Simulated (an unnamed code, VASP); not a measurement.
# MoSe2: VASP beside the unnamed code

```
Mo Se
1.0
     9.96000    0.00000    0.00000
    -4.98000    8.62561    0.00000
     0.00000    0.00000   15.15000
Mo Se
9 18
Direct
  0.00000 0.00000 0.16997
  0.00000 0.33333 0.16997
  0.00000 0.66667 0.16997
  0.33333 0.00000 0.16997
  0.33333 0.33333 0.16997
  0.33333 0.66667 0.16997
  0.66667 0.00000 0.16997
  0.66667 0.33333 0.16997
  0.66667 0.66667 0.16997
  0.22222 0.11111 0.27898
  0.22222 0.11111 0.06095
  0.22222 0.44444 0.27898
  0.22222 0.44444 0.06095
  0.22222 0.77778 0.27898
  0.22222 0.77778 0.06095
  0.55556 0.11111 0.27898
  0.55556 0.11111 0.06095
  0.55556 0.44444 0.27898
  0.55556 0.44444 0.06095
  0.55556 0.77778 0.27898
  0.55556 0.77778 0.06095
  0.88889 0.11111 0.27898
  0.88889 0.11111 0.06095
  0.88889 0.44444 0.27898
  0.88889 0.44444 0.06095
  0.88889 0.77778 0.27898
  0.88889 0.77778 0.06095
```

Alike in both runs: functional PBE; dispersion D3(BJ); k mesh 1 × 1 × 1; occupations fermi-dirac, width 0.02 eV; no spin polarisation.

The unnamed code relaxed the structure, and its values are those at the end. VASP's run is a single point on that final structure, the one shown.

|  | VASP | unnamed code |
| --- | --- | --- |
| version | VASP 6.6.1 | unnamed code |
| potentials or method | VASP PAW PBE potentials, release 64 (Mo_sv, Se), cutoff 400 eV | scalar-relativistic, plane waves, PAW |
| valence electrons in the cell | 234 | 414 |

```tsv
	VASP	unnamed code	unnamed code less VASP
rms of the force components (eV/Å)	0.017	0.000	-0.0166
```

VASP's potentials hold 234 valence electrons a cell and the unnamed code's 414, so a difference there can come from the potentials and not from the codes. The unnamed code's warnings: structure snapped to symmetry.

How long it took:

|  | VASP | unnamed code |
| --- | --- | --- |
| wall time | not given | 11 s |
| run on | 1 core | 4 threads |
| processor | Intel Xeon 6975P-C (Granite Rapids) | Intel Xeon Platinum 8488C (Sapphire Rapids) |
| launch command | `mpirun -np 1 vasp_gam > vasp.out` | `dft run input.yaml --threads 4 --pin off --max-ram 10240MiB --backend cpu --events-out ev --progress --plain --runs-dir out` |

Each time is that of a single run on a shared host, so it is rough. The unnamed code's time covers its whole relaxation, of 4 steps. The unnamed code was a development build. These times show the scale of the cost.
